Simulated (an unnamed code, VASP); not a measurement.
# Two plane-wave programs on Re

```
Re
1.0
     2.73919    0.00000    0.00000
    -1.36959    2.37221    0.00000
     0.00000    0.00000    4.41187
Re
2
Cartesian
  0.0000 1.5815 1.1030
  1.3696 0.7907 3.3089
```

Alike in both runs: task single point; functional LDA; k mesh 13 × 13 × 7; no spin polarisation.

|  | VASP | unnamed code |
| --- | --- | --- |
| version | VASP 6.6.1 | unnamed code |
| potentials or method | VASP PAW LDA potentials, release 64 (Re), cutoff 600 eV | plane waves (420 eV) with PAW, scalar-relativistic |
| occupations | methfessel-paxton of order 1, width 0.2 eV | cold, width 0.2 eV |
| valence electrons in the cell | 14 | 30 |

The unnamed code gave:

- pressure (GPa): -0.3
- traceless stress, the component that is largest in VASP (GPa): 0.25

Q: What did VASP give for the same quantities?

A: Pressure (GPa): 1.4; traceless stress, the component that is largest in VASP (GPa): 0.04.

LDA's correlation is that of Perdew and Zunger in VASP and of Perdew and Wang (1992) in the unnamed code. VASP's potentials hold 14 valence electrons a cell and the unnamed code's 30, so a difference there can come from the potentials and not from the codes.

Neither program's run includes spin-orbit coupling.

Cost of the runs:

- unnamed code: 0.95 s of wall time on 2 threads of an Intel Xeon 6975P-C (Granite Rapids), started by `dft run input.yaml --threads 2 --pin off --max-ram 5120MiB --backend cpu --events-out ev --progress --plain --runs-dir out`.

Each time is that of a single run on a shared host, so it is rough. A run may also have computed things that aren't shown. The unnamed code was a development build. These times show the scale of the cost.
